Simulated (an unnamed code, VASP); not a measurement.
# Two plane-wave programs on K5P3

```
CELL_PARAMETERS angstrom
9.84762 0.00000 0.00000
-4.92381 8.52829 0.00000
0.00000 0.00000 6.29458
ATOMIC_POSITIONS crystal
K 0.33333 0.66667 0.50000
K 0.66667 0.33333 0.50000
K 0.33333 0.66667 0.00000
K 0.66667 0.33333 0.00000
K 0.00000 0.00000 0.00000
P 0.50000 0.00000 0.50000
P 0.00000 0.50000 0.50000
P 0.50000 0.50000 0.50000
```

Alike in both runs: functional PBE; k mesh 6 × 6 × 6; occupations gaussian, width 0.1 eV; no spin polarisation.

The unnamed code relaxed the structure, and its values are those at the end. VASP's run is a single point on that final structure, the one shown.

```csv
,VASP,unnamed code
version,VASP 6.6.1,unnamed code
potentials or method,"VASP PAW PBE potentials, release 64 (K_sv, P)","scalar-relativistic, plane waves, PAW"
plane-wave cutoff (eV),520,420
valence electrons in the cell,60,60
```

```tsv
	VASP	unnamed code	unnamed code less VASP
gap on the k mesh at the Fermi level (eV)	none	none	-
pressure (GPa)	0.0	0.0	-0.01
```

A gap of «none» marks a metal or a gap that the smearing closes. The functional is the same, so the differences come from potentials, cutoffs and numerics.

Run times:

- unnamed code: 107 s of wall time on 1 thread of an Intel Xeon at 2.6 GHz (Ice Lake), started by `dft run input.yaml --threads 1 --pin off --max-ram 2560MiB --backend cpu --events-out ev --progress --plain --runs-dir out`.

Each time is that of a single run on a host shared with other jobs, which can slow it. The unnamed code's time covers its whole relaxation, of 4 steps. The unnamed code was a development build.
